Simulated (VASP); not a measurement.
# GaP (F-43m) in VASP: a series of runs

The runs below take GaP through single point, relaxation of cell and atoms, with PBEsol.

Everything below comes from runs of VASP 6.6.1. Logs are shortened: lines on timing, memory, paths and dates and some standing lists are left out, and cuts for length are marked.

## (1) The cell of the first run

The structure is cubic, space group F-43m (No. 216). The conventional cell has a = 5.438 Å, b = 5.438 Å, c = 5.438 Å, α = 90.00°, β = 90.00°, γ = 90.00°. Ga (site symmetry -43m) has 4 P at 2.35 Å within 3.1 Å. P (site symmetry -43m) has 4 Ga at 2.35 Å within 3.1 Å.

## (2) Single point, PBEsol

The input, INCAR:

```
SYSTEM = GaP
  PREC = Accurate
  ENCUT = 520
  EDIFF = 1E-6
  ISMEAR = 0
  SIGMA = 0.02
  LREAL = .FALSE.
  LASPH = .TRUE.
  NELM = 80
  ALGO = Normal
  ISIF = 2
  LWAVE = .FALSE.
  LCHARG = .FALSE.
  GGA = PS
  NBANDS = 16
```

The input, KPOINTS:

```
regular mesh
0
G
  8 8 8
  0 0 0
```

The input, POSCAR:

```
GaP
1.0
    0.0000000000      2.7189413673      2.7189413673
    2.7189413673      0.0000000000      2.7189413673
    2.7189413673      2.7189413673      0.0000000000
Ga P
1 1
Direct
    0.0000000000      0.0000000000      0.0000000000
    0.7500000000      0.7500000000      0.7500000000
```

Potentials or basis: VASP PAW PBE potentials, release 64 (Ga_d, P).

Launch:

```
cat potpaw_PBE.64/Ga_d/POTCAR potpaw_PBE.64/P/POTCAR > POTCAR
mpirun -np 1 vasp_std > vasp.out
```

OUTCAR:

```text
SYSTEM = GaP
   PREC = Accurate
   ENCUT = 520
   EDIFF = 1E-6
   ISMEAR = 0
   LREAL = .FALSE.
   LASPH = .TRUE.
   NELM = 80
   ISIF = 2
   GGA = PS

 ion  position               nearest neighbor table
   1  0.000  0.000  0.000-   2 2.35   2 2.35   2 2.35   2 2.35
   2  0.750  0.750  0.750-   1 2.35   1 2.35   1 2.35   1 2.35

  LATTYP: Found a face centered cubic cell.
 ALAT       =     5.4378827346

  Lattice vectors:

 A1 = (   0.0000000000,   2.7189413673,   2.7189413673)
 A2 = (   2.7189413673,   0.0000000000,   2.7189413673)
 A3 = (   2.7189413673,   2.7189413673,   0.0000000000)

Analysis of symmetry for initial positions (statically):
=====================================================================
 Subroutine PRICEL returns:
 Original cell was already a primitive cell.

 Routine SETGRP: Setting up the symmetry group for a
 face centered cubic supercell.

 Subroutine GETGRP returns: Found 24 space group operations
 (whereof 24 operations were pure point group operations)
 out of a pool of 48 trial point group operations.

The static configuration has the point symmetry T_d .

Analysis of symmetry for dynamics (positions and initial velocities):
=====================================================================
 Subroutine PRICEL returns:
 Original cell was already a primitive cell.

 Routine SETGRP: Setting up the symmetry group for a
 face centered cubic supercell.

 Subroutine GETGRP returns: Found 24 space group operations
 (whereof 24 operations were pure point group operations)
 out of a pool of 48 trial point group operations.

The dynamic configuration has the point symmetry T_d .

 Subroutine INISYM returns: Found 24 space group operations
 (whereof 24 operations are pure point group operations),
 and found     1 'primitive' translations

----------------------------------------------------------------------------------------

                                     Primitive cell

  volume of cell :      40.2003

  direct lattice vectors                    reciprocal lattice vectors
     0.000000000  2.718941367  2.718941367    -0.183895102  0.183895102  0.183895102
     2.718941367  0.000000000  2.718941367     0.183895102 -0.183895102  0.183895102
     2.718941367  2.718941367  0.000000000     0.183895102  0.183895102 -0.183895102

  length of vectors
     3.845163757  3.845163757  3.845163757     0.318515660  0.318515660  0.318515660

  position of ions in fractional coordinates (direct lattice)
     0.000000000  0.000000000  0.000000000
     0.750000000  0.750000000  0.750000000

  ion indices of the primitive-cell ions
   primitive index   ion index
                 1           1
                 2           2

----------------------------------------------------------------------------------------

 KPOINTS: regular mesh

Automatic generation of k-mesh.
 Grid dimensions read from file:
 generate k-points for:    8    8    8

 Generating k-lattice:

  Cartesian coordinates                     Fractional coordinates (reciprocal lattice)
    -0.022986888  0.022986888  0.022986888     0.125000000  0.000000000  0.000000000
     0.022986888 -0.022986888  0.022986888     0.000000000  0.125000000  0.000000000
     0.022986888  0.022986888 -0.022986888     0.000000000  0.000000000  0.125000000

  Length of vectors
     0.039814457  0.039814457  0.039814457

  Shift w.r.t. Gamma in fractional coordinates (k-lattice)
     0.000000000  0.000000000  0.000000000

 Subroutine IBZKPT returns following result:
 ===========================================

 Found     29 irreducible k-points:

 Following reciprocal coordinates:
            Coordinates               Weight
  0.000000  0.000000  0.000000      1.000000
  0.125000  0.000000  0.000000      8.000000
  0.250000  0.000000  0.000000      8.000000
  0.375000  0.000000  0.000000      8.000000
  0.500000  0.000000  0.000000      4.000000
  0.125000  0.125000  0.000000      6.000000
[... 16 lines left out ...]
  0.500000  0.250000  0.125000     48.000000
 -0.375000  0.250000  0.125000     24.000000
 [... further k-points ...]
   k-points           NKPTS =     29   k-points in BZ     NKDIM =     29   number of bands    NBANDS=     16
   number of dos      NEDOS =    301   number of ions     NIONS =      2
   total plane-waves  NPLWV =  27000
   dimension x,y,z NGX =    30 NGY =   30 NGZ =   30
   dimension x,y,z NGXF=    60 NGYF=   60 NGZF=   60
   ions per type =               1   1
   NGX,Y,Z   is equivalent  to a cutoff of  12.97, 12.97, 12.97 a.u.
   NGXF,Y,Z  is equivalent  to a cutoff of  25.94, 25.94, 25.94 a.u.
 SYSTEM =  GaP
   PREC   = accura    normal or accurate (medium, high low for compatibility)
   ISTART =      0    job   : 0-new  1-cont  2-samecut
   ICHARG =      2    charge: 1-file 2-atom 10-const
   ISPIN  =      1    spin polarized calculation?
   LNONCOLLINEAR =      F non collinear calculations
   LSORBIT =      F    spin-orbit coupling
   LASPH  =      T    aspherical Exc in radial PAW
   ENCUT  =  520.0 eV  38.22 Ry    6.18 a.u.   7.15  7.15  7.15*2*pi/ulx,y,z
   NELM   =     80;   NELMIN=  2; NELMDL= -5     # of ELM steps
   EDIFF  = 0.1E-05   stopping-criterion for ELM
   LREAL  =      F    real-space projection
   EDIFFG = 0.1E-04   stopping-criterion for IOM
   NSW    =      0    number of steps for IOM
   IBRION =     -1    ionic relax: 0-MD 1-quasi-New 2-CG
   NFREE  =      0    steps in history (QN), initial steepest desc. (CG)
   ISIF   =      2    stress and relaxation
   ISYM   =      2    0-nonsym 1-usesym 2-fastsym
   POTIM  = 0.5000    time-step for ionic-motion
   TEBEG  =    0.0;   TEEND  =   0.0 temperature during run
   PSTRESS=    0.0 pullay stress
   NELECT =      18.0000    total number of electrons
   NUPDOWN=      -1.0000    fix difference up-down
   EMIN   =  10.00;   EMAX   =-10.00  energy-range for DOS
   EFERMI =   0.00;   METHOD = LEGACY
   ISMEAR =     0;   SIGMA  =   0.02  broadening in eV -4-tet -1-fermi 0-gaus
   EFERMI_NEDOS =   21; number of points for ismear=-14 and -15
   IALGO  =     38    algorithm
   IMIX   =      4    mixing-type and parameters
     AMIX     =   0.40;   BMIX     =  1.00
     AMIX_MAG =   1.60;   BMIX_MAG =  1.00
  volume/ion in A,a.u.               =      20.10       135.64
  Fermi-wavevector in a.u.,A,eV,Ry     =   1.252437  2.366762 21.342071  1.568598
  Thomas-Fermi vector in A             =   2.386337
   LORBIT       =      0    0 simple, 1 ext, 2 COOP (PROOUT), +10 PAW based schemes
   GGA     = PS    functional components
   LHFCALC =     F    Hartree Fock is set to
   AEXX    =    0.0000 exact exchange contribution
   IVDW    =     0    specifies the selected vdW correction
   LEPSILON=     F    determine dielectric tensor
   LRPA    =     F    only Hartree local field effects (RPA)
 non-spin polarized calculation
 Gauss-broadening in eV      SIGMA  =   0.02
  energy-cutoff  :      520.00
  volume of cell :       40.20
 maximum number of plane-waves:      1106
 NGX is ok and might be reduce to    30
   NGX = 15   NGY = 15   NGZ = 15

 number of electron      17.9999987 magnetization

 Free energy of the ion-electron system (eV)
  ---------------------------------------------------
  ext. energy  EPLUGINS =         0.00000000
  ---------------------------------------------------
  free energy    TOTEN  =        -9.92109471 eV

  energy without entropy =       -9.92109471  energy(sigma->0) =       -9.92109471

 E-fermi :   4.7649     XC(G=0): -10.0528

 val. band max:        4.6397844435   @ k =   0.0000   0.0000   0.0000
 cond. band min:       6.1420297354   @ k =   0.5000   0.5000   0.0000
 fundamental gap:      1.5022452918
 Fermi energy:         4.7649480334

 k-point     1 :       0.0000    0.0000    0.0000
  band No.  band energies     occupation
      1      -9.9132      2.00000
      2      -9.9132      2.00000
      3      -9.9132      2.00000
      4      -9.8104      2.00000
      5      -9.8104      2.00000
      6      -7.9370      2.00000
[... 8 lines left out ...]
     15      14.4214      0.00000
     16      14.4214      0.00000

 k-point     2 :       0.1250    0.0000    0.0000
  band No.  band energies     occupation
      1      -9.9276      2.00000
      2      -9.9084      2.00000
      3      -9.9084      2.00000
      4      -9.8104      2.00000
      5      -9.8104      2.00000
      6      -7.7313      2.00000
[... 8 lines left out ...]
     15      13.7598      0.00000
     16      14.1583      0.00000

 k-point     3 :       0.2500    0.0000    0.0000
  band No.  band energies     occupation
      1      -9.9590      2.00000
      2      -9.8980      2.00000
      3      -9.8980      2.00000
      4      -9.8091      2.00000
      5      -9.8091      2.00000
      6      -7.1480      2.00000
[... 8 lines left out ...]
     15      13.5662      0.00000
     16      14.3718      0.00000

 k-point     4 :       0.3750    0.0000    0.0000
  band No.  band energies     occupation
      1      -9.9872      2.00000
      2      -9.8901      2.00000
      3      -9.8901      2.00000
      4      -9.8052      2.00000
      5      -9.8052      2.00000
      6      -6.3302      2.00000
[... 8 lines left out ...]
     15      14.7846      0.00000
     16      14.7846      0.00000
[... 324 lines left out ...]
 k-point    22 :       0.3750    0.2500    0.1250
  band No.  band energies     occupation
      1      -9.9827      2.00000
      2      -9.8857      2.00000
      3      -9.8816      2.00000
      4      -9.8218      2.00000
      5      -9.8010      2.00000
      6      -6.6518      2.00000
[... 8 lines left out ...]
     15      15.7407      0.00000
     16      16.9506      0.00000

 k-point    23 :       0.5000    0.2500    0.1250
  band No.  band energies     occupation
      1      -9.9985      2.00000
      2      -9.8820      2.00000
      3      -9.8721      2.00000
      4      -9.8196      2.00000
      5      -9.8012      2.00000
      6      -5.8802      2.00000
[... 8 lines left out ...]
     15      16.1200      0.00000
     16      17.4135      0.00000

 k-point    24 :      -0.3750    0.2500    0.1250
  band No.  band energies     occupation
      1     -10.0043      2.00000
      2      -9.8815      2.00000
      3      -9.8688      2.00000
      4      -9.8159      2.00000
      5      -9.8029      2.00000
      6      -5.4090      2.00000
[... 8 lines left out ...]
     15      16.5640      0.00000
     16      17.1187      0.00000

 [... further k-points ...]

------------------------ aborting loop because EDIFF is reached ----------------------------------------

  FORCE on cell =-STRESS in cart. coord.  units (eV):
  Direction    XX          YY          ZZ          XY          YZ          ZX
  --------------------------------------------------------------------------------------
  -------------------------------------------------------------------------------------
  Total       -0.0163780     -0.0163780     -0.0163780      0.0000000     -0.0000000      0.0000000
  in kB       -0.6527420     -0.6527420     -0.6527420      0.0000000     -0.0000000      0.0000000
  external PRESSURE =      -0.6527420 kB  Pullay stress =       0.0000000 kB

 VOLUME and BASIS-vectors are now :
 -----------------------------------------------------------------------------
  energy-cutoff  :      520.00
  volume of cell :       40.20
      direct lattice vectors                 reciprocal lattice vectors
     0.000000000  2.718941367  2.718941367    -0.183895102  0.183895102  0.183895102
     2.718941367  0.000000000  2.718941367     0.183895102 -0.183895102  0.183895102
     2.718941367  2.718941367  0.000000000     0.183895102  0.183895102 -0.183895102

 POSITION                                       TOTAL-FORCE (eV/Angst)
 -----------------------------------------------------------------------------------
      0.00000      0.00000      0.00000        -0.000000     -0.000000     -0.000000
      4.07841      4.07841      4.07841         0.000000      0.000000      0.000000
 -----------------------------------------------------------------------------------
    total drift:                               -0.000000     -0.000000     -0.000000

  FREE ENERGIE OF THE ION-ELECTRON SYSTEM (eV)
  ---------------------------------------------------
  free  energy   TOTEN  =        -9.9210947108 eV

  energy  without entropy=       -9.9210947108  energy(sigma->0) =       -9.92109471
```

Run time: 13 s. Hardware: 1 thread of Intel Xeon Platinum 8488C (Sapphire Rapids), shared host; peak memory 0.16 GiB.

What came out:

```yaml
Free_energy: -9.9211 eV
Pressure: -0.1 GPa
Band_gap_on_the_k_mesh: 1.50 eV, indirect (least direct gap 1.81 eV)
```

Caveat: the PAW data sets were made with another functional, which shifts forces and pressure a little.

## (3) Relaxation of cell and atoms, PBEsol

This run uses another cell than the first one, of 20.65 Å³/atom, 1.027 times its volume.

The input, INCAR:

```
SYSTEM = GaP
  PREC = Accurate
  ENCUT = 600
  EDIFF = 1E-6
  ISMEAR = 0
  SIGMA = 0.02
  LREAL = .FALSE.
  LASPH = .TRUE.
  NELM = 60
  ALGO = Normal
  ISIF = 3
  LWAVE = .FALSE.
  LCHARG = .FALSE.
  GGA = PS
  IBRION = 2
  NSW = 80
  EDIFFG = -0.01
```

KPOINTS is that of step 2.

The input, POSCAR:

```
GaP
1.0
    0.0000000000      2.7434335115      2.7434335115
    2.7434335115      0.0000000000      2.7434335115
    2.7434335115      2.7434335115      0.0000000000
Ga P
1 1
Direct
    0.0000000000      0.0000000000      0.0000000000
    0.7500000000      0.7500000000      0.7500000000
```

Potentials or basis: VASP PAW PBE potentials, release 64 (Ga_d, P).

Launch:

```
cat potpaw_PBE.64/Ga_d/POTCAR potpaw_PBE.64/P/POTCAR > POTCAR
mpirun -np 1 vasp_std > vasp.out
```

OUTCAR:

```text
SYSTEM = GaP
   PREC = Accurate
   ENCUT = 600
   EDIFF = 1E-6
   ISMEAR = 0
   LREAL = .FALSE.
   LASPH = .TRUE.
   NELM = 60
   ISIF = 3
   GGA = PS
   IBRION = 2
   NSW = 80
   EDIFFG = -0.01

 ion  position               nearest neighbor table
   1  0.000  0.000  0.000-   2 2.38   2 2.38   2 2.38   2 2.38
   2  0.750  0.750  0.750-   1 2.38   1 2.38   1 2.38   1 2.38

  LATTYP: Found a face centered cubic cell.
 ALAT       =     5.4868670230

  Lattice vectors:

 A1 = (   0.0000000000,   2.7434335115,   2.7434335115)
 A2 = (   2.7434335115,   0.0000000000,   2.7434335115)
 A3 = (   2.7434335115,   2.7434335115,   0.0000000000)

Analysis of symmetry for initial positions (statically):
=====================================================================
 Subroutine PRICEL returns:
 Original cell was already a primitive cell.

 Routine SETGRP: Setting up the symmetry group for a
 face centered cubic supercell.
[... 187 lines left out ...]
      9       4.3668      2.00000
     10       5.9542      0.00000
     11       8.1980      0.00000
     12       8.1980      0.00000
     13       8.1980      0.00000
[... 439 lines left out ...]
--------------------------------------- Ionic step        3  -------------------------------------------

 number of electron      18.0000006 magnetization

 Free energy of the ion-electron system (eV)
  ---------------------------------------------------
  ext. energy  EPLUGINS =         0.00000000
  ---------------------------------------------------
  free energy    TOTEN  =        -9.92130440 eV

  energy without entropy =       -9.92130440  energy(sigma->0) =       -9.92130440

 E-fermi :   4.7537     XC(G=0): -10.0550

 val. band max:        4.6452752121   @ k =   0.0000   0.0000   0.0000
 cond. band min:       6.1463744371   @ k =   0.5000   0.5000   0.0000
 fundamental gap:      1.5010992250
 Fermi energy:         4.7537313495

 k-point     1 :       0.0000    0.0000    0.0000
  band No.  band energies     occupation
      1      -9.9094      2.00000
      2      -9.9094      2.00000
      3      -9.9094      2.00000
      4      -9.8064      2.00000
      5      -9.8064      2.00000
      6      -7.9355      2.00000
      7       4.6453      2.00000
      8       4.6453      2.00000
      9       4.6453      2.00000
     10       6.4572      0.00000
     11       8.4699      0.00000
     12       8.4699      0.00000
     13       8.4699      0.00000
[... 397 lines left out ...]
  FREE ENERGIE OF THE ION-ELECTRON SYSTEM (eV)
  ---------------------------------------------------
  free  energy   TOTEN  =        -9.9213043958 eV

  energy  without entropy=       -9.9213043958  energy(sigma->0) =       -9.92130440

 reached required accuracy - stopping structural energy minimisation
```

OSZICAR:

```text
N       E                     dE             d eps       ncg     rms          rms(c)
DAV:   1     0.837930740653E+02    0.83793E+02   -0.99695E+03   754   0.215E+03
DAV:   2    -0.330032082185E+01   -0.87093E+02   -0.84625E+02   804   0.353E+02
DAV:   3    -0.100564854591E+02   -0.67562E+01   -0.67232E+01   939   0.791E+01
[... 22 lines left out ...]
DAV:   3    -0.992192624182E+01    0.59955E-02   -0.76384E-03  1004   0.194E+00    0.104E-01
DAV:   4    -0.992140342813E+01    0.52281E-03   -0.71929E-04   890   0.441E-01    0.440E-02
DAV:   5    -0.992130723501E+01    0.96193E-04   -0.53314E-05  1005   0.110E-01    0.146E-02
DAV:   6    -0.992130444139E+01    0.27936E-05   -0.44639E-06   817   0.370E-02    0.737E-03
DAV:   7    -0.992130439584E+01    0.45544E-07   -0.37859E-07   412   0.131E-02
   3 F= -.99213044E+01 E0= -.99213044E+01  d E =-.786476E-02
```

It took 25 s on 1 thread of Intel Xeon Platinum 8488C (Sapphire Rapids), shared host; peak memory 0.19 GiB.

Results:

- Free energy: -9.9213 eV
- Relaxed volume: 20.09 Å³/atom
- Relaxed cell: a = 3.844 Å, b = 3.844 Å, c = 3.844 Å, α = 60.00°, β = 60.00°, γ = 60.00°
- Space group after relaxing (to 0.05 Å): F-43m (No. 216)
- Energy gained by relaxing: 3.9 meV/atom
- Ionic steps: 3
- Pressure after relaxing: 0.0 GPa
- Band gap on the k mesh: 1.50 eV, indirect (least direct gap 1.81 eV)

Step by step:
```tsv
step	energy change (eV)	largest force (eV/Å)	pressure (GPa)	volume (Å³)
1	0.0000	0.0000	-2.21	41.30
2	-0.0058	0.0000	1.22	39.62
3	-0.0079	0.0000	-0.04	40.18
```

Final structure:
```
Ga P
1.0
     0.00000    2.71847    2.71847
     2.71847    0.00000    2.71847
     2.71847    2.71847    0.00000
Ga P
1 1
Direct
  0.00000 0.00000 0.00000
  0.75000 0.75000 0.75000
```

Caveat: the PAW data sets were made with another functional, which shifts forces and pressure a little.
